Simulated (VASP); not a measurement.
# Cr in VASP: notebook

The runs below take Cr through single point, with BLYP.

Everything below comes from runs of VASP 6.6.1. Logs are shortened: lines on timing, memory, paths and dates and some standing lists are left out, and cuts for length are marked.

### 1 The cell of the first run

The typed cell holds 2 atoms: a = 2.877 Å, b = 2.877 Å, c = 4.384 Å, α = 97.14°, β = 97.14°, γ = 128.41°.

### 2 Single point, BLYP (13.63 Å³/atom)

File INCAR:

```
SYSTEM = Cr
AGGAC    = 1.0          
AGGAX    = 1.0          
ALDAC    = 0.0          
ALDAX    = 1.0          
ALGO     = Normal         ! electronic algorithm
EDIFF    = 1E-6           ! SCF threshold, eV
ENCUT    = 520            ! plane-wave cutoff, eV
GGA      = B5             ! functional
ISIF     = 2              ! what is computed and relaxed
ISMEAR   = -1             ! smearing method
LASPH    = .True.         ! aspherical terms in the spheres
LCHARG   = .True.         ! write CHGCAR
LELF     = .True.         ! ELF
LREAL    = .False.        ! projectors in reciprocal space
LVHAR    = .True.       
LWAVE    = .False.        ! write WAVECAR
NBANDS   = 19             ! bands
NELM     = 80             ! most SCF steps
PREC     = Accurate       ! precision mode
SIGMA    = 0.1            ! smearing width, eV
```

File KPOINTS:

```
k-points
0
Gamma
  17 17 9
  0 0 0
```

File POSCAR:

```
Cr
1.0
   -1.8318572424      1.8318192847      1.2520625718
    1.8318192847     -1.8318572424      1.2520625718
    2.9705503815      2.9705503815     -1.2521320913
Cr
2
Direct
    0.9999954276      0.0000045724      0.0000000000
    0.7500045724      0.2499954276      0.5000000000
```

Potentials or basis: VASP PAW PBE potentials, release 64 (Cr_pv).

Launch:

```console
cat potpaw_PBE.64/Cr_pv/POTCAR > POTCAR
mpirun -np 1 vasp_std > vasp.out
```

OUTCAR:

```text
SYSTEM = Cr
   EDIFF = 1E-6
   ENCUT = 520
   GGA = B5
   ISIF = 2
   ISMEAR = -1
   LASPH = .True.
   LREAL = .False.
   NELM = 80
   PREC = Accurate

 ion  position               nearest neighbor table
   1  1.000  0.000  0.000-   2 2.55   2 2.55   2 2.55   2 2.55   2 3.10   2 3.10   2 3.10   2 3.10

   2  0.750  0.250  0.500-   1 2.55   1 2.55   1 2.55   1 2.55   1 3.10   1 3.10   1 3.10   1 3.10

  Warning from LATTYP: Got some problem with cell dimensions!
  Tried to take original basis but could not verify dimensions!
  LATTYP: Found a base centered monoclinic cell.
 ALAT       =     2.5041251442
 B/A-ratio  =     2.0690743212
 C/A-ratio  =     1.7505253327
 COS(beta)  =    -0.2855921397

  Lattice vectors:

 A1 = (   1.8318572424,  -1.8318192847,  -1.2520625718)
 A2 = (  -1.8318192847,   1.8318572424,  -1.2520625718)
 A3 = (   2.9705124238,   2.9705124238,   1.2519930523)

Analysis of symmetry for initial positions (statically):
=====================================================================
 Subroutine PRICEL returns:
 Original cell was already a primitive cell.

 Routine SETGRP: Setting up the symmetry group for a
 base centered monoclinic supercell.

 Subroutine GETGRP returns: Found  4 space group operations
 (whereof  2 operations were pure point group operations)
 out of a pool of  4 trial point group operations.

The static configuration has the point symmetry C_2 .
 The point group associated with its full space group is C_2h.

Analysis of symmetry for dynamics (positions and initial velocities):
=====================================================================
 Subroutine PRICEL returns:
 Original cell was already a primitive cell.

 Routine SETGRP: Setting up the symmetry group for a
 base centered monoclinic supercell.

 Subroutine GETGRP returns: Found  4 space group operations
 (whereof  2 operations were pure point group operations)
 out of a pool of  4 trial point group operations.

The dynamic configuration has the point symmetry C_2 .
 The point group associated with its full space group is C_2h.

 Subroutine INISYM returns: Found  4 space group operations
 (whereof  2 operations are pure point group operations),
 and found     1 'primitive' translations

----------------------------------------------------------------------------------------

                                     Primitive cell

  volume of cell :      27.2526

  direct lattice vectors                    reciprocal lattice vectors
    -1.831857242  1.831819285  1.252062572    -0.052310232  0.220639630  0.399343616
     1.831819285 -1.831857242  1.252062572     0.220639630 -0.052310232  0.399343616
     2.970550381  2.970550381 -1.252132091     0.168320052  0.168320052  0.000005103

  length of vectors
     2.877311859  2.877311859  4.383625658     0.459231456  0.459231456  0.238040500

  position of ions in fractional coordinates (direct lattice)
     0.999995428  0.000004572  0.000000000
     0.750004572  0.249995428  0.500000000

  ion indices of the primitive-cell ions
   primitive index   ion index
                 1           1
                 2           2

----------------------------------------------------------------------------------------

 KPOINTS: k-points

Automatic generation of k-mesh.
 Grid dimensions read from file:
 generate k-points for:   17   17    9

 Generating k-lattice:

  Cartesian coordinates                     Fractional coordinates (reciprocal lattice)
    -0.003077072  0.012978802  0.023490801     0.058823529  0.000000000  0.000000000
     0.012978802 -0.003077072  0.023490801     0.000000000  0.058823529  0.000000000
     0.018702228  0.018702228  0.000000567     0.000000000  0.000000000  0.111111111

  Length of vectors
     0.027013615  0.027013615  0.026448944

  Shift w.r.t. Gamma in fractional coordinates (k-lattice)
     0.000000000  0.000000000  0.000000000

 Subroutine IBZKPT returns following result:
 ===========================================

 Found    693 irreducible k-points:

 Following reciprocal coordinates:
            Coordinates               Weight
  0.000000  0.000000  0.000000      1.000000
  0.058824  0.000000  0.000000      4.000000
  0.117647 -0.000000 -0.000000      4.000000
  0.176471  0.000000 -0.000000      4.000000
  0.235294 -0.000000 -0.000000      4.000000
  0.294118  0.000000  0.000000      4.000000
[... 16 lines left out ...]
 -0.176471  0.058824 -0.000000      4.000000
 -0.117647  0.058824  0.000000      4.000000
 [... further k-points ...]
   k-points           NKPTS =    693   k-points in BZ     NKDIM =    693   number of bands    NBANDS=     19
   number of dos      NEDOS =    301   number of ions     NIONS =      2
   total plane-waves  NPLWV =  20736
   dimension x,y,z NGX =    24 NGY =   24 NGZ =   36
   dimension x,y,z NGXF=    48 NGYF=   48 NGZF=   72
   ions per type =               2
   NGX,Y,Z   is equivalent  to a cutoff of  13.87, 13.87, 13.65 a.u.
   NGXF,Y,Z  is equivalent  to a cutoff of  27.73, 27.73, 27.31 a.u.
 SYSTEM =  Cr
   PREC   = accura    normal or accurate (medium, high low for compatibility)
   ISTART =      0    job   : 0-new  1-cont  2-samecut
   ICHARG =      2    charge: 1-file 2-atom 10-const
   ISPIN  =      1    spin polarized calculation?
   LNONCOLLINEAR =      F non collinear calculations
   LSORBIT =      F    spin-orbit coupling
   LASPH  =      T    aspherical Exc in radial PAW
   ENCUT  =  520.0 eV  38.22 Ry    6.18 a.u.   5.35  5.35  8.15*2*pi/ulx,y,z
   NELM   =     80;   NELMIN=  2; NELMDL= -5     # of ELM steps
   EDIFF  = 0.1E-05   stopping-criterion for ELM
   LREAL  =      F    real-space projection
   EDIFFG = 0.1E-04   stopping-criterion for IOM
   NSW    =      0    number of steps for IOM
   IBRION =     -1    ionic relax: 0-MD 1-quasi-New 2-CG
   NFREE  =      0    steps in history (QN), initial steepest desc. (CG)
   ISIF   =      2    stress and relaxation
   ISYM   =      2    0-nonsym 1-usesym 2-fastsym
   POTIM  = 0.5000    time-step for ionic-motion
   TEBEG  =    0.0;   TEEND  =   0.0 temperature during run
   PSTRESS=    0.0 pullay stress
   NELECT =      24.0000    total number of electrons
   NUPDOWN=      -1.0000    fix difference up-down
   EMIN   =  10.00;   EMAX   =-10.00  energy-range for DOS
   EFERMI =   0.00;   METHOD = LEGACY
   ISMEAR =    -1;   SIGMA  =   0.10  broadening in eV -4-tet -1-fermi 0-gaus
   EFERMI_NEDOS =   21; number of points for ismear=-14 and -15
   IALGO  =     38    algorithm
   IMIX   =      4    mixing-type and parameters
     AMIX     =   0.40;   BMIX     =  1.00
     AMIX_MAG =   1.60;   BMIX_MAG =  1.00
  volume/ion in A,a.u.               =      13.63        91.95
  Fermi-wavevector in a.u.,A,eV,Ry     =   1.569192  2.965343 33.502499  2.462364
  Thomas-Fermi vector in A             =   2.671111
   LORBIT       =      0    0 simple, 1 ext, 2 COOP (PROOUT), +10 PAW based schemes
   GGA     = B5    functional components
   LHFCALC =     F    Hartree Fock is set to
   AEXX    =    0.0000 exact exchange contribution
   IVDW    =     0    specifies the selected vdW correction
   LEPSILON=     F    determine dielectric tensor
   LRPA    =     F    only Hartree local field effects (RPA)
 non-spin polarized calculation
  energy-cutoff  :      520.00
  volume of cell :       27.25
 maximum number of plane-waves:       756
 NGX is ok and might be reduce to    24

 number of electron      24.0000011 magnetization

 Free energy of the ion-electron system (eV)
  ---------------------------------------------------
  ext. energy  EPLUGINS =         0.00000000
  ---------------------------------------------------
  free energy    TOTEN  =       -16.14098676 eV

  energy without entropy =      -16.06887117  energy(sigma->0) =      -16.10492897

 E-fermi :   9.1290     XC(G=0): -12.1581

 val. band max:        9.1278926446   @ k =   0.1765   0.0000  -0.0000
 cond. band min:       9.1319999620   @ k =  -0.4706   0.0588   0.3333
 fundamental gap:      0.0041073174
 Fermi energy:         9.1290292242

 k-point     1 :       0.0000    0.0000    0.0000
  band No.  band energies     occupation
      1     -34.0004      2.00000
      2     -33.6779      2.00000
      3     -33.5019      2.00000
      4     -33.4212      2.00000
      5     -33.4177      2.00000
      6     -33.3543      2.00000
[... 11 lines left out ...]
     18      11.2436      0.00000
     19      16.0664      0.00000

 k-point     2 :       0.0588    0.0000    0.0000
  band No.  band energies     occupation
      1     -33.9935      2.00000
      2     -33.6791      2.00000
      3     -33.5051      2.00000
      4     -33.4396      2.00000
      5     -33.4374      2.00000
      6     -33.3557      2.00000
[... 11 lines left out ...]
     18      11.6269      0.00000
     19      16.0668      0.00000

 k-point     3 :       0.1176   -0.0000   -0.0000
  band No.  band energies     occupation
      1     -33.9740      2.00000
      2     -33.6824      2.00000
      3     -33.5212      2.00000
      4     -33.4920      2.00000
      5     -33.4856      2.00000
      6     -33.3603      2.00000
[... 11 lines left out ...]
     18      12.5336      0.00000
     19      16.0666      0.00000

 k-point     4 :       0.1765    0.0000   -0.0000
  band No.  band energies     occupation
      1     -33.9451      2.00000
      2     -33.6890      2.00000
      3     -33.5888      2.00000
      4     -33.5701      2.00000
      5     -33.5127      2.00000
      6     -33.3681      2.00000
[... 11 lines left out ...]
     18      13.4120      0.00000
     19      16.0667      0.00000

 k-point     5 :       0.2353   -0.0000   -0.0000
  band No.  band energies     occupation
      1     -33.9128      2.00000
      2     -33.7209      2.00000
      3     -33.6639      2.00000
      4     -33.6578      2.00000
      5     -33.5287      2.00000
      6     -33.3783      2.00000
[... 11 lines left out ...]
     18      14.1332      0.00000
     19      16.0669      0.00000

 k-point     6 :       0.2941    0.0000    0.0000
  band No.  band energies     occupation
      1     -33.8910      2.00000
      2     -33.8120      2.00000
      3     -33.7454      2.00000
      4     -33.6717      2.00000
      5     -33.5454      2.00000
      6     -33.3900      2.00000
[... 11 lines left out ...]
     18      14.6592      0.00000
     19      16.0670      0.00000

 k-point     7 :       0.3529    0.0000    0.0000
  band No.  band energies     occupation
      1     -33.9211      2.00000
      2     -33.8888      2.00000
      3     -33.7884      2.00000
      4     -33.6637      2.00000
      5     -33.5630      2.00000
      6     -33.4019      2.00000
[... 11 lines left out ...]
     18      15.0323      0.00000
     19      16.0671      0.00000

 k-point     8 :       0.4118    0.0000    0.0000
  band No.  band energies     occupation
      1     -33.9852      2.00000
      2     -33.9397      2.00000
      3     -33.7898      2.00000
      4     -33.6463      2.00000
      5     -33.5813      2.00000
      6     -33.4124      2.00000
[... 256 lines left out ...]
 k-point    20 :      -0.3529    0.0588    0.0000
  band No.  band energies     occupation
      1     -33.8880      2.00000
      2     -33.8220      2.00000
      3     -33.7422      2.00000
      4     -33.6710      2.00000
      5     -33.5731      2.00000
      6     -33.4044      2.00000
[... 11 lines left out ...]
     18      15.1014      0.00000
     19      16.0671      0.00000

 k-point    21 :      -0.2941    0.0588   -0.0000
  band No.  band energies     occupation
      1     -33.8987      2.00000
      2     -33.7383      2.00000
      3     -33.6690      2.00000
      4     -33.6622      2.00000
      5     -33.5518      2.00000
      6     -33.3924      2.00000
[... 11 lines left out ...]
     18      14.6413      0.00000
     19      16.0670      0.00000

 k-point    22 :      -0.2353    0.0588    0.0000
  band No.  band energies     occupation
      1     -33.9278      2.00000
      2     -33.7060      2.00000
      3     -33.6085      2.00000
      4     -33.5738      2.00000
      5     -33.5265      2.00000
      6     -33.3801      2.00000
[... 11 lines left out ...]
     18      13.9987      0.00000
     19      16.0667      0.00000

 k-point    23 :      -0.1765    0.0588   -0.0000
  band No.  band energies     occupation
      1     -33.9583      2.00000
      2     -33.6978      2.00000
      3     -33.5498      2.00000
      4     -33.4975      2.00000
      5     -33.4856      2.00000
      6     -33.3688      2.00000
[... 11 lines left out ...]
     18      13.2011      0.00000
     19      16.0666      0.00000

 k-point    24 :      -0.1176    0.0588    0.0000
  band No.  band energies     occupation
      1     -33.9820      2.00000
      2     -33.6907      2.00000
      3     -33.5240      2.00000
      4     -33.4463      2.00000
      5     -33.4380      2.00000
      6     -33.3600      2.00000
[... 11 lines left out ...]
     18      12.3951      0.00000
     19      16.0664      0.00000

 [... further k-points ...]

------------------------ aborting loop because EDIFF is reached ----------------------------------------

  FORCE on cell =-STRESS in cart. coord.  units (eV):
  Direction    XX          YY          ZZ          XY          YZ          ZX
  --------------------------------------------------------------------------------------
  -------------------------------------------------------------------------------------
  Total       -3.3550387     -3.3550387     -3.3515855     -0.1402236      0.0003227      0.0003226
  in kB     -197.2426433   -197.2426433   -197.0396317     -8.2437398      0.0189733      0.0189668
  external PRESSURE =    -197.1749727 kB  Pullay stress =       0.0000000 kB

 VOLUME and BASIS-vectors are now :
 -----------------------------------------------------------------------------
  energy-cutoff  :      520.00
  volume of cell :       27.25
      direct lattice vectors                 reciprocal lattice vectors
    -1.831857242  1.831819285  1.252062572    -0.052310232  0.220639630  0.399343616
     1.831819285 -1.831857242  1.252062572     0.220639630 -0.052310232  0.399343616
     2.970550381  2.970550381 -1.252132091     0.168320052  0.168320052  0.000005103

 POSITION                                       TOTAL-FORCE (eV/Angst)
 -----------------------------------------------------------------------------------
     -1.83184      1.83180      1.25206         0.000035     -0.000035      0.000000
      0.56932      2.40119      0.62600        -0.000035      0.000035     -0.000000
 -----------------------------------------------------------------------------------
    total drift:                               -0.000000     -0.000000      0.000000

  FREE ENERGIE OF THE ION-ELECTRON SYSTEM (eV)
  ---------------------------------------------------
  free  energy   TOTEN  =       -16.1409867638 eV

  energy  without entropy=      -16.0688711698  energy(sigma->0) =      -16.10492897
```

Wall time 4.6 min (1 thread of Intel Xeon 8481C, shared host); peak memory 0.4 GiB.

Results:

```
Free energy            : -16.1410 eV
Pressure               : -19.7 GPa
Band gap on the k mesh : zero (bands 12 and 13 overlap by 0.80 eV)
```

Stress tensor (GPa, compression positive):
```
-19.72  -0.82   0.00
 -0.82 -19.72   0.00
  0.00   0.00 -19.70
```

Caveat: the cell stands under tension; the PAW data sets were made with another functional, which shifts forces and pressure a little; the run has no spin polarisation. Spin polarisation is off, so any magnetic state and its effect on volume and gap are missing.

(Continued in part 2 of 2.)
